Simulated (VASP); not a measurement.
Crystal: Sr2C.

```
C Sr
1.0
    -0.02520    3.36014    3.36014
     3.36014   -0.02520    3.36014
     3.33494    3.33494    0.00000
C Sr
1 2
Direct
  0.00000 0.00000 0.00000
  0.25000 0.25000 0.25000
  0.75000 0.75000 0.75000
```

This cell differs from its parent crystal: shear xy strain -1.5%.

Base run:

* Program: VASP 6.6.1
* Functional: r2SCAN
* Potentials or basis: VASP PAW PBE potentials, release 64 (C, Sr_sv)
* Cutoff: 660 eV
* k mesh: 6 × 6 × 6
* Occupations: fermi-dirac, width 0.02 eV
* Spin: no spin polarisation

Its results: band gap on the k mesh 0.05 eV; pressure 0.2 GPa.

Task: The run is repeated on the same cell with these changes: functional from r2SCAN to PBE; cutoff from 660 eV to 600 eV. What comes out?

Result: Band gap on the k mesh zero (bands 12 and 13 overlap by 0.10 eV); pressure 0.5 GPa.

Caveats: the structure was generated, so it needn't be the stable form of Sr2C; the PAW data sets were made with another functional, which shifts forces and pressure a little (at least some runs).

A k mesh can miss the band edges.

Wall-clock times with 3 atoms in the input: PBE single point, 84 s on one MPI rank of Intel Xeon 8481C; r2SCAN single point, 6.3 min on one MPI rank of Intel Xeon (Emerald Rapids). Launch command: `mpirun -np 1 vasp_std > vasp.out`. Each time covers all that its run computed. The hosts were shared, so the times are rough.
